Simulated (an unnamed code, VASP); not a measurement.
**One calculation of LiOs, two programs**

```
Os Li
1.0
     0.00000    2.36299    2.36299
     2.36299    0.00000    2.36299
     2.36299    2.36299    0.00000
Os Li
1 1
Direct
  0.00000 0.00000 0.00000
  0.50000 0.50000 0.50000
```

Alike in both runs: task single point; functional PBE; k mesh 7 × 7 × 7; no spin polarisation.

|  | VASP | unnamed code |
| --- | --- | --- |
| version | VASP 6.6.1 | unnamed code |
| potentials or method | VASP PAW PBE potentials, release 64 (Os, Li_sv), cutoff 750 eV | PAW plane waves |
| occupations | fermi-dirac, width 0.1 eV | fermi-dirac |
| valence electrons in the cell | 11 | 19 |

```tsv
	VASP	unnamed code	unnamed code less VASP
gap on the k mesh at the Fermi level (eV)	none	none	-
pressure (GPa)	-9.1	-9.1	-0.04
```

A gap of «none» marks a metal or a gap that the smearing closes. VASP's potentials hold 11 valence electrons a cell and the unnamed code's 19, so a difference there can come from the potentials and not from the codes.

Neither program's run includes spin-orbit coupling.

How long it took:

|  | VASP | unnamed code |
| --- | --- | --- |
| wall time | not given | 0.79 s |
| run on | 1 core | 1 thread |
| processor | Intel Xeon 6975P-C (Granite Rapids) | Intel Xeon Platinum 8488C (Sapphire Rapids) |
| launch command | `mpirun -np 1 vasp_std > vasp.out` | `dft run input.yaml --threads 1 --pin off --max-ram 2560MiB --backend cpu --events-out ev --progress --plain --runs-dir out` |

Each run was timed once on a host shared with other jobs, which can slow it. A run may also have computed things that aren't shown. The unnamed code was a development build. These times show the scale of the cost.
